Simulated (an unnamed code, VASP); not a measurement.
# One calculation of SiGe2, two programs

```
CELL_PARAMETERS angstrom
0.00000 2.53196 2.53196
2.53196 0.00000 2.53196
2.53196 2.53196 0.00000
ATOMIC_POSITIONS crystal
Si 0.00000 0.00000 0.00000
Ge 0.25000 0.25000 0.25000
Ge 0.75000 0.75000 0.75000
```

Alike in both runs: task relaxation of cell and atoms; functional PBE; k mesh 6 × 6 × 6; occupations gaussian, width 0.1 eV; no spin polarisation.

```csv
,VASP,unnamed code
version,VASP 6.6.1,unnamed code
potentials or method,"VASP PAW PBE potentials, release 64 (Si, Ge_d), cutoff 600 eV","scalar-relativistic, plane waves, PAW"
valence electrons in the cell,32,32
```

|  | VASP | unnamed code | unnamed code less VASP |
| --- | --- | --- | --- |
| gap on the k mesh at the Fermi level, each at its own relaxed structure (eV) | none | none | - |
| relaxed volume (Å³/atom) | 20.12 | 20.15 | +0.031 |
| relaxed length of the cell vector where the two differ most in proportion (Å) | 4.403 | 4.405 | +0.0023 |

A gap of «none» marks a metal or a gap that the smearing closes.

Noted on VASP's run: the volume moved by over 15 %.

Time and hardware:

|  | VASP | unnamed code |
| --- | --- | --- |
| wall time | not given | 11 s |
| run on | 1 core | 1 thread |
| processor | Intel Xeon 8259CL | Arm Neoverse V1 |
| launch command | `mpirun -np 1 vasp_std > vasp.out` | `dft run input.yaml --threads 1 --pin off --max-ram 2560MiB --backend cpu --events-out ev --progress --plain --runs-dir out` |

Each run was timed once on a host shared with other jobs, which can slow it. The unnamed code's time covers its whole relaxation, of 11 steps. The unnamed code was a development build. These times show the scale of the cost.
